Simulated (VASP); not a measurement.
# Ge in VASP: single point with PBE

Aim: the single point of Ge with PBE.

All numbers are computed with VASP 6.6.1; they aren't measurements. Logs are shortened: lines on timing, memory, paths and dates and some standing lists are left out, and cuts for length are marked.

### Step 1. The cell of the first run

The cell holds a sheet with vacuum, 2 atoms: a = 4.044 Å, b = 4.044 Å, c = 25.160 Å, α = 90.00°, β = 90.00°, γ = 120.00°.

### Step 2. Single point, PBE

File INCAR:

```
PREC = Accurate
ENCUT = 410
EDIFF = 1E-6
ISMEAR = 0
SIGMA = 0.03
LREAL = False
LASPH = True
NELM = 120
ALGO = Normal
ISIF = 2
LWAVE = False
LCHARG = False
LDIPOL = True
IDIPOL = 3
DIPOL = 0.5 0.5 0.292
GGA = PE
NBANDS = 21
GGA_COMPAT = False
NELMDL = -8
```

File KPOINTS:

```
regular mesh
0
Gamma
  12 12 1
```

File POSCAR:

```
Ge
1.0
    4.0436245816      0.0000000000      0.0000000000
   -2.0218122908      3.5018816111      0.0000000000
    0.0000000000      0.0000000000     25.1599999975
Ge
2
Direct
    0.3333333333      0.6666666667      0.2782496617
    0.6666666667      0.3333333333      0.3052161571
```

Potentials or basis: VASP PAW PBE potentials, release 64 (Ge_d).

The run is started by

```bash
cat potpaw_PBE.64/Ge_d/POTCAR > POTCAR
mpirun -np 1 vasp_std > vasp.out
```

OUTCAR:

```text
PREC = Accurate
   ENCUT = 410
   EDIFF = 1E-6
   ISMEAR = 0
   LREAL = False
   LASPH = True
   NELM = 120
   ISIF = 2
   GGA = PE
   NELMDL = -8

 ion  position               nearest neighbor table
   1  0.333  0.667  0.278-   2 2.43   2 2.43   2 2.43
   2  0.667  0.333  0.305-   1 2.43   1 2.43   1 2.43

  LATTYP: Found a hexagonal cell.
 ALAT       =     4.0436245816
 C/A-ratio  =     6.2221404311

  Lattice vectors:

 A1 = (   4.0436245816,   0.0000000000,   0.0000000000)
 A2 = (  -2.0218122908,   3.5018816111,   0.0000000000)
 A3 = (   0.0000000000,   0.0000000000,  25.1599999975)

Analysis of symmetry for initial positions (statically):
=====================================================================
 Subroutine PRICEL returns:
 Original cell was already a primitive cell.

 Routine SETGRP: Setting up the symmetry group for a
 hexagonal supercell.

 Subroutine GETGRP returns: Found 12 space group operations
 (whereof  6 operations were pure point group operations)
 out of a pool of 24 trial point group operations.

The static configuration has the point symmetry C_3v.
 The point group associated with its full space group is D_3d.

Analysis of symmetry for dynamics (positions and initial velocities):
=====================================================================
 Subroutine PRICEL returns:
 Original cell was already a primitive cell.

 Routine SETGRP: Setting up the symmetry group for a
 hexagonal supercell.

 Subroutine GETGRP returns: Found 12 space group operations
 (whereof  6 operations were pure point group operations)
 out of a pool of 24 trial point group operations.

The dynamic configuration has the point symmetry C_3v.
 The point group associated with its full space group is D_3d.

 Subroutine INISYM returns: Found 12 space group operations
 (whereof  6 operations are pure point group operations),
 and found     1 'primitive' translations

----------------------------------------------------------------------------------------

                                     Primitive cell

  volume of cell :     356.2730

  direct lattice vectors                    reciprocal lattice vectors
     4.043624582  0.000000000  0.000000000     0.247302879  0.142780384  0.000000000
    -2.021812291  3.501881611  0.000000000     0.000000000  0.285560767  0.000000000
     0.000000000  0.000000000 25.159999998     0.000000000  0.000000000  0.039745628

  length of vectors
     4.043624582  4.043624582 25.159999998     0.285560767  0.285560767  0.039745628

  position of ions in fractional coordinates (direct lattice)
     0.333333333  0.666666667  0.278249662
     0.666666667  0.333333333  0.305216157

  ion indices of the primitive-cell ions
   primitive index   ion index
                 1           1
                 2           2

----------------------------------------------------------------------------------------

 KPOINTS: regular mesh

Automatic generation of k-mesh.
 Grid dimensions read from file:
 generate k-points for:   12   12    1

 Generating k-lattice:

  Cartesian coordinates                     Fractional coordinates (reciprocal lattice)
     0.020608573  0.011898365  0.000000000     0.083333333  0.000000000  0.000000000
     0.000000000  0.023796731  0.000000000     0.000000000  0.083333333  0.000000000
     0.000000000  0.000000000  0.039745628     0.000000000  0.000000000  1.000000000

  Length of vectors
     0.023796731  0.023796731  0.039745628

  Shift w.r.t. Gamma in fractional coordinates (k-lattice)
     0.000000000  0.000000000  0.000000000

 Subroutine IBZKPT returns following result:
 ===========================================

 Found     19 irreducible k-points:

 Following reciprocal coordinates:
            Coordinates               Weight
  0.000000  0.000000  0.000000      1.000000
  0.083333 -0.000000  0.000000      6.000000
  0.166667  0.000000  0.000000      6.000000
  0.250000  0.000000  0.000000      6.000000
  0.333333 -0.000000  0.000000      6.000000
  0.416667  0.000000  0.000000      6.000000
[... 11 lines left out ...]
  0.333333  0.250000  0.000000     12.000000
  0.333333  0.333333  0.000000      2.000000
   k-points           NKPTS =     19   k-points in BZ     NKDIM =     19   number of bands    NBANDS=     21
   number of dos      NEDOS =    301   number of ions     NIONS =      2
   total plane-waves  NPLWV = 131712
   dimension x,y,z NGX =    28 NGY =   28 NGZ =  168
   dimension x,y,z NGXF=    56 NGYF=   56 NGZF=  336
   ions per type =               2
   NGX,Y,Z   is equivalent  to a cutoff of  11.51, 11.51, 11.10 a.u.
   NGXF,Y,Z  is equivalent  to a cutoff of  23.02, 23.02, 22.20 a.u.
 SYSTEM =  unknown system
   PREC   = accura    normal or accurate (medium, high low for compatibility)
   ISTART =      0    job   : 0-new  1-cont  2-samecut
   ICHARG =      2    charge: 1-file 2-atom 10-const
   ISPIN  =      1    spin polarized calculation?
   LNONCOLLINEAR =      F non collinear calculations
   LSORBIT =      F    spin-orbit coupling
   LASPH  =      T    aspherical Exc in radial PAW
   ENCUT  =  410.0 eV  30.13 Ry    5.49 a.u.   6.68  6.68 41.54*2*pi/ulx,y,z
   NELM   =    120;   NELMIN=  2; NELMDL= -8     # of ELM steps
   EDIFF  = 0.1E-05   stopping-criterion for ELM
   LREAL  =      F    real-space projection
   EDIFFG = 0.1E-04   stopping-criterion for IOM
   NSW    =      0    number of steps for IOM
   IBRION =     -1    ionic relax: 0-MD 1-quasi-New 2-CG
   NFREE  =      0    steps in history (QN), initial steepest desc. (CG)
   ISIF   =      2    stress and relaxation
   ISYM   =      2    0-nonsym 1-usesym 2-fastsym
   POTIM  = 0.5000    time-step for ionic-motion
   TEBEG  =    0.0;   TEEND  =   0.0 temperature during run
   PSTRESS=    0.0 pullay stress
   NELECT =      28.0000    total number of electrons
   NUPDOWN=      -1.0000    fix difference up-down
   EMIN   =  10.00;   EMAX   =-10.00  energy-range for DOS
   EFERMI =   0.00;   METHOD = LEGACY
   ISMEAR =     0;   SIGMA  =   0.03  broadening in eV -4-tet -1-fermi 0-gaus
   EFERMI_NEDOS =   21; number of points for ismear=-14 and -15
   IALGO  =     38    algorithm
   IMIX   =      4    mixing-type and parameters
     AMIX     =   0.40;   BMIX     =  1.00
     AMIX_MAG =   1.60;   BMIX_MAG =  1.00
  volume/ion in A,a.u.               =     178.14      1202.12
  Fermi-wavevector in a.u.,A,eV,Ry     =   0.701240  1.325151  6.690491  0.491737
  Thomas-Fermi vector in A             =   1.785612
   LORBIT       =      0    0 simple, 1 ext, 2 COOP (PROOUT), +10 PAW based schemes
   GGA     = PE    functional components
   LHFCALC =     F    Hartree Fock is set to
   AEXX    =    0.0000 exact exchange contribution
   IVDW    =     0    specifies the selected vdW correction
   LEPSILON=     F    determine dielectric tensor
   LRPA    =     F    only Hartree local field effects (RPA)
 non-spin polarized calculation
 Gauss-broadening in eV      SIGMA  =   0.03
  energy-cutoff  :      410.00
  volume of cell :      356.27
 maximum number of plane-waves:      6755
 NGX is ok and might be reduce to    28

 dipolmoment           0.000000      0.000000     -0.000002 electrons x Angstroem

 number of electron      27.9999978 magnetization

 dipolmoment           0.000000      0.000000      0.000000 electrons x Angstroem

 Free energy of the ion-electron system (eV)
  ---------------------------------------------------
  ext. energy  EPLUGINS =         0.00000000
  ---------------------------------------------------
  free energy    TOTEN  =        -8.07675190 eV

  energy without entropy =       -8.07628175  energy(sigma->0) =       -8.07651683

 E-fermi :  -3.3016     XC(G=0):  -1.8240

 val. band max:       -3.3015911543   @ k =   0.3333   0.3333   0.0000
 cond. band min:      -3.3015910756   @ k =   0.3333   0.3333   0.0000
 fundamental gap:      0.0000000787
 Fermi energy:        -3.3015911150

 k-point     1 :       0.0000    0.0000    0.0000
  band No.  band energies     occupation
      1     -27.8184      2.00000
      2     -27.8184      2.00000
      3     -27.7714      2.00000
      4     -27.7711      2.00000
      5     -27.7711      2.00000
      6     -27.7018      2.00000
[... 13 lines left out ...]
     20       1.1593      0.00000
     21       1.6262      0.00000

 k-point     2 :       0.0833   -0.0000    0.0000
  band No.  band energies     occupation
      1     -27.8224      2.00000
      2     -27.8212      2.00000
      3     -27.7810      2.00000
      4     -27.7672      2.00000
      5     -27.7589      2.00000
      6     -27.6975      2.00000
[... 13 lines left out ...]
     20       1.2380      0.00000
     21       1.6778      0.00000

 k-point     3 :       0.1667    0.0000    0.0000
  band No.  band energies     occupation
      1     -27.8302      2.00000
      2     -27.8271      2.00000
      3     -27.7900      2.00000
      4     -27.7584      2.00000
      5     -27.7461      2.00000
      6     -27.6855      2.00000
[... 13 lines left out ...]
     20       1.5758      0.00000
     21       1.8205      0.00000
[... 337 lines left out ...]
 k-point    18 :       0.3333    0.2500    0.0000
  band No.  band energies     occupation
      1     -27.8593      2.00000
      2     -27.8285      2.00000
      3     -27.8237      2.00000
      4     -27.7338      2.00000
      5     -27.6853      2.00000
      6     -27.6662      2.00000
[... 13 lines left out ...]
     20       3.7811      0.00000
     21       4.1191      0.00000

 k-point    19 :       0.3333    0.3333    0.0000
  band No.  band energies     occupation
      1     -27.8621      2.00000
      2     -27.8263      2.00000
      3     -27.8263      2.00000
      4     -27.7316      2.00000
      5     -27.6687      2.00000
      6     -27.6687      2.00000
[... 13 lines left out ...]
     20       3.5463      0.00000
     21       3.7270      0.00000

------------------------ aborting loop because EDIFF is reached ----------------------------------------

 vacuum level on the upper side and lower side of the slab       (xc-potential included)        -0.007        -0.007

  FORCE on cell =-STRESS in cart. coord.  units (eV):
  Direction    XX          YY          ZZ          XY          YZ          ZX
  --------------------------------------------------------------------------------------
  -------------------------------------------------------------------------------------
  Total       -0.1250029     -0.1250029     -0.1094803      0.0000000      0.0000000      0.0000000
  in kB       -0.5621442     -0.5621442     -0.4923382      0.0000000      0.0000000      0.0000000
  external PRESSURE =      -0.5388756 kB  Pullay stress =       0.0000000 kB

 VOLUME and BASIS-vectors are now :
 -----------------------------------------------------------------------------
  energy-cutoff  :      410.00
  volume of cell :      356.27
      direct lattice vectors                 reciprocal lattice vectors
     4.043624582  0.000000000  0.000000000     0.247302879  0.142780384  0.000000000
    -2.021812291  3.501881611  0.000000000     0.000000000  0.285560767  0.000000000
     0.000000000  0.000000000 25.159999998     0.000000000  0.000000000  0.039745628

 POSITION                                       TOTAL-FORCE (eV/Angst)
 -----------------------------------------------------------------------------------
     -0.00000      2.33459      7.00076        -0.000000      0.000000     -0.001204
      2.02181      1.16729      7.67924         0.000000      0.000000      0.001204
 -----------------------------------------------------------------------------------
    total drift:                               -0.000000      0.000000     -0.000080

  FREE ENERGIE OF THE ION-ELECTRON SYSTEM (eV)
  ---------------------------------------------------
  free  energy   TOTEN  =        -8.0767519040 eV

  energy  without entropy=       -8.0762817460  energy(sigma->0) =       -8.07651683

 vacuum level on the upper side and lower side of the slab         1.160         1.160
```

Wall time 2.8 min (1 thread of Intel Xeon (Emerald Rapids), shared host); peak memory 0.37 GiB.

Results:

| Item | Value |
| --- | --- |
| Free energy | -8.0768 eV |
| Band gap on the k mesh | zero (filled and empty bands touch) |

Levels at points of the mesh, in eV from the Fermi level:
```csv
k point,band 12,band 13,band 14,band 15,band 16,band 17
"(0.00, 0.00, 0.00)",-3.52,-0.49,-0.49,0.46,2.32,3.86
"(0.50, 0.00, 0.00)",-7.41,-2.01,-1.16,0.69,1.62,5.45
```
